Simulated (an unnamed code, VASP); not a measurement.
**HfC in VASP and in the unnamed code**

The input INCAR:

```
PREC = Accurate ; ENCUT = 600
EDIFF = 1E-6 ; ISMEAR = -1
SIGMA = 0.05 ; LREAL = F
LASPH = T ; NELM = 60
ALGO = Normal ; ISIF = 3
LWAVE = F ; LCHARG = F
GGA = PE ; IBRION = 2
NSW = 60 ; EDIFFG = -0.005
```

File KPOINTS:

```
regular mesh
0
Gamma
  10 10 6
```

The input POSCAR:

```
HfC
1.0
    3.8346374706      0.0000000000      0.0000000000
   -1.9173187353      3.3208934639      0.0000000000
    0.0000000000      0.0000000000      5.9436880795
Hf C
2 2
Direct
    0.0000000000      0.0000000000      0.0000000000
    0.0000000000      0.0000000000      0.5000000000
    0.3333333333      0.6666666667      0.2500000000
    0.6666666667      0.3333333333      0.7500000000
```

Input for the unnamed code:

```yaml
crystal:
  lattice:
    - [3.8346374706, 0.0, 0.0]
    - [-1.9173187353, 3.3208934639, 0.0]
    - [0.0, 0.0, 5.9436880795]
  atoms:
    - { symbol: Hf, position: [0.0, 0.0, 0.0] }
    - { symbol: Hf, position: [0.0, 0.0, 0.5] }
    - { symbol: C, position: [0.3333333333, 0.6666666667, 0.25] }
    - { symbol: C, position: [0.6666666667, 0.3333333333, 0.75] }
kpoints:
  mp_grid: { grid: [10, 10, 6] }
scf:
  occupations: { method: fermi_dirac, width: 0.05 }
hamiltonian:
  xc: pbe
  pseudopotentials: { kind: paw }
output:
  forces: true
  stress: true
relax:
  f_tol: 0.005
  max_steps: 40
  cell: {}
```

Alike in both runs: task relaxation of cell and atoms; functional PBE; k mesh 10 × 10 × 6; occupations fermi-dirac, width 0.05 eV; no spin polarisation.

|  | VASP | unnamed code |
| --- | --- | --- |
| version | VASP 6.6.1 | unnamed code |
| potentials or method | VASP PAW PBE potentials, release 64 (Hf_pv, C) | PAW with the unnamed code's default frozen-core files, scalar-relativistic |
| plane-wave cutoff (eV) | 600 | 420 |
| valence electrons in the cell | 28 | 60 |

The unnamed code gave:

| Item | Value |
| --- | --- |
| relaxed volume (Å³/atom) | 13.32 |
| relaxed cell length with the largest relative difference (Å) | 5.767 |

**Question.** What did VASP give for the same quantities?

**Answer.** Relaxed volume (Å³/atom): 13.27; relaxed cell length with the largest relative difference (Å): 5.757.

VASP's potentials hold 28 valence electrons a cell and the unnamed code's 60, so a difference there can come from the potentials and not from the codes.

Neither program's run includes spin-orbit coupling. Noted on VASP's run: the volume moved by over 15 %.

Cost of the runs:

|  | VASP | unnamed code |
| --- | --- | --- |
| wall time | not given | 73 s |
| run on | 1 core | 1 thread |
| processor | AMD EPYC 7R13 | Intel Xeon Platinum 8259CL (Skylake/Cascade Lake) |
| launch command | `mpirun -np 1 vasp_std > vasp.out` | `dft run input.yaml --threads 1 --pin off --max-ram 3072MiB --backend cpu --events-out ev --progress --plain --runs-dir out` |

Each run was timed once on a host shared with other jobs, which can slow it. The unnamed code's time covers its whole relaxation, of 9 steps. The unnamed code was a development build.
